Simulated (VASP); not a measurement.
Set up this calculation in VASP 6.6.1, as the native input.

```yaml
Task: single point
Functional: RPBE
Potentials_or_basis: VASP PAW PBE potentials, release 64 (Ca_sv, F)
Cutoff: 600 eV
k_mesh: 7 × 7 × 9
Occupations: fermi-dirac, width 0.05 eV
Spin: no spin polarisation
Dipole_correction: no
Further_INCAR_settings: ALGO = Normal; EDIFF = 1e-06; NBANDS = 19
```

The structure of CaF2 lies in POSCAR:

```
CaF2
1.0
    3.8166088898      0.0000000000      0.0000000000
    0.0000000000      3.8166088898      0.0000000000
    0.0000000000      0.0000000000      3.0706284931
Ca F
1 2
Direct
    0.0000000000      0.0000000000      0.5000000000
    0.5000000000      0.0000000000      0.0000000000
    0.0000000000      0.5000000000      0.0000000000
```

These files were run (other wordings do the same):

INCAR

```
SYSTEM = CaF2
  PREC = Accurate
  ENCUT = 600
  EDIFF = 1E-6
  ISMEAR = -1
  SIGMA = 0.05
  LREAL = .FALSE.
  LASPH = .TRUE.
  NELM = 120
  ALGO = Normal
  ISIF = 2
  LWAVE = .FALSE.
  LCHARG = .FALSE.
  GGA = RP
  NBANDS = 19
  GGA_COMPAT = .FALSE.
```

KPOINTS

```
Automatic mesh
0
G
  7 7 9
  0 0 0
```

Potentials or basis: VASP PAW PBE potentials, release 64 (Ca_sv, F).

Command:

```console
$ cat potpaw_PBE.64/Ca_sv/POTCAR potpaw_PBE.64/F/POTCAR > POTCAR
$ mpirun -np 1 vasp_std > vasp.out
```

It gave:

- Pressure: 0.0 GPa
- Band gap on the k mesh: 5.34 eV, indirect (least direct gap 5.84 eV)

Caveat: the PAW data sets were made with another functional, which shifts forces and pressure a little.

Run time: 70 s on 1 thread of Intel Xeon 8259CL, with other jobs on the host, peak memory 0.19 GiB.
